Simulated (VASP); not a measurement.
The system is La2Ta.

```
La Ta
1.0
     3.56504    0.00000    0.00000
    -1.78252    3.08741    0.00000
     0.00000    0.00000    6.94085
La Ta
2 1
Cartesian
  0.0000 0.0000 5.5025
  0.0000 0.0000 1.4383
  0.0000 0.0000 3.4704
```

The cell was generated, and may not be a known phase.

| Quantity | Value |
| --- | --- |
| Program | VASP 6.6.1 |
| Task | relaxation of cell and atoms |
| Functional | PBE |
| Potentials or basis | VASP PAW PBE potentials, release 64 (La, Ta_pv) |
| Cutoff | 500 eV |
| k mesh | 6 × 6 × 3 |
| Occupations | gaussian, width 0.2 eV |
| Spin | no spin polarisation |

At the start: pressure 54.1 GPa; volume 25.47 Å³/atom.

Problem. How do energy, volume and symmetry change on relaxing?

Solution. Over 19 steps the energy falls by 2824.3 meV/atom and the volume is 28.13 Å³/atom (+10.5 %); space group P6/mmm (No. 191, to 0.1 Å) before and after.

Step by step:
```
step  energy change (eV)  largest force (eV/Å)  pressure (GPa)  volume (Å³)
   1              0.0000               16.8002           54.13        76.40
   2             -1.8490                0.0287          -13.88       170.33
   3             -5.4647                5.1109           -4.64       113.63
   4             -6.9837                0.5598           -3.72       101.66
   5             -7.0350                0.7679           -5.63       104.41
   6             -7.5732                1.0692           -0.92        88.87
   7             -7.6555                1.2710            2.75        82.41
   8             -8.0017                1.5354            3.73        78.59
   9             -8.0421                1.7404            5.54        76.03
  10             -8.3345                0.8058            1.31        80.47
  11             -8.3963                0.5449           -0.19        82.98
  12             -8.3807                0.1024           -2.02        88.10
  13             -8.4111                0.3894           -1.05        84.88
  14             -8.4544                0.2150            0.06        83.25
  15             -8.4604                0.1380            0.74        82.40
  16             -8.4661                0.1331            0.16        83.53
  17             -8.4672                0.1317           -0.22        84.31
  18             -8.4698                0.0974           -0.14        84.33
  19             -8.4730                0.0036            0.09        84.40
```

Final structure:
```
La Ta
1.0
     3.23260    0.00000    0.00000
    -1.61630    2.79951    0.00000
     0.00000    0.00000    9.32679
La Ta
2 1
Direct
  0.00000 0.00000 0.81572
  0.00000 0.00000 0.18428
  0.00000 0.00000 0.50000
```

Caveat: a cell axis changed by over 15 % at a fixed basis, so the end point is rough.

Cost: the PBE cell relaxation behind this (3 atoms in its input) took 13 min on one MPI rank of Intel Xeon (Emerald Rapids). The command was `mpirun -np 1 vasp_std > vasp.out`. The host was shared with other jobs.
